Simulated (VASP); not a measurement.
Input of a VASP 6.6.1 run:

File INCAR:

```
SYSTEM = KBr
PREC = Accurate
ENCUT = 500
EDIFF = 1E-6
ISMEAR = 0
SIGMA = 0.01
LREAL = .False.
LASPH = .True.
NELM = 120
ALGO = Normal
ISIF = 2
LWAVE = .False.
LCHARG = .False.
GGA = CA
NBANDS = 15
GGA_COMPAT = .False.
```

File KPOINTS:

```
Automatic mesh
0
Gamma
  6 6 6
  0 0 0
```

File POSCAR:

```
KBr
1.0
    0.0000000000      3.1858006352      3.1858006352
    3.1858006352      0.0000000000      3.1858006352
    3.1858006352      3.1858006352      0.0000000000
K Br
1 1
Direct
    0.0000000000      0.0000000000      0.0000000000
    0.5000000000      0.5000000000      0.5000000000
```

Potentials or basis: VASP PAW LDA potentials, release 64 (K_sv, Br).

Launch:

```sh
$ cat potpaw_LDA.64/K_sv/POTCAR potpaw_LDA.64/Br/POTCAR > POTCAR
$ mpirun -np 1 vasp_std > vasp.out
```

Question: Estimate the pressure.

Answer: 0.1 GPa.

Question: Estimate the band gap on the k mesh.

Answer: 4.33 eV.

Cost: the LDA single point behind this (2 atoms in its input) took 25 s on one MPI rank of Intel Xeon (Emerald Rapids). The host was shared, so the time is rough.
